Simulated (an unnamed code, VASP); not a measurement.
## Bi: VASP beside the unnamed code

```
CELL_PARAMETERS angstrom
-1.70262 2.27978 1.78920
1.70262 -2.27978 1.78920
1.70262 2.27978 -1.78920
ATOMIC_POSITIONS crystal
Bi 0.00000 0.00000 0.00000
```

Change from the starting cell: strain +e along x and -e along y -0.1500, strain +e along z and -e/2 along x and y -0.0700.

Alike in both runs: task single point; functional PBEsol; dispersion D3(BJ); k mesh 16 × 16 × 16; occupations gaussian, width 0.15 eV; no spin polarisation.

```csv
,VASP,unnamed code
version,VASP 6.6.1,unnamed code
potentials or method,"VASP PAW PBE potentials, release 64 (Bi_d)","scalar-relativistic, plane waves, PAW"
plane-wave cutoff (eV),520,420
valence electrons in the cell,15,15
```

VASP gave:

```
gap on the k mesh at the Fermi level (eV)                     : none
pressure (GPa)                                                : 2.5
traceless stress, the component that is largest in VASP (GPa) : -1.21
```

Problem. Estimate the unnamed code's values.

Solution. gap on the k mesh at the Fermi level (eV): none; pressure (GPa): 2.5; traceless stress, the component that is largest in VASP (GPa): -1.22.

VASP's potentials were made for PBE, not for PBEsol. A gap of «none» marks a metal or a gap that the smearing closes.

Neither program's run includes spin-orbit coupling.

Run times:

- unnamed code: 17 s of wall time on 1 thread of an Arm Neoverse N1, started by `dft run input.yaml --threads 1 --pin off --max-ram 2048MiB --backend cpu --events-out ev --progress --plain --runs-dir out`.

Each run was timed once on a shared host, so it is rough. A run may also have computed things that aren't shown. The unnamed code was a development build. These times show the scale of the cost.
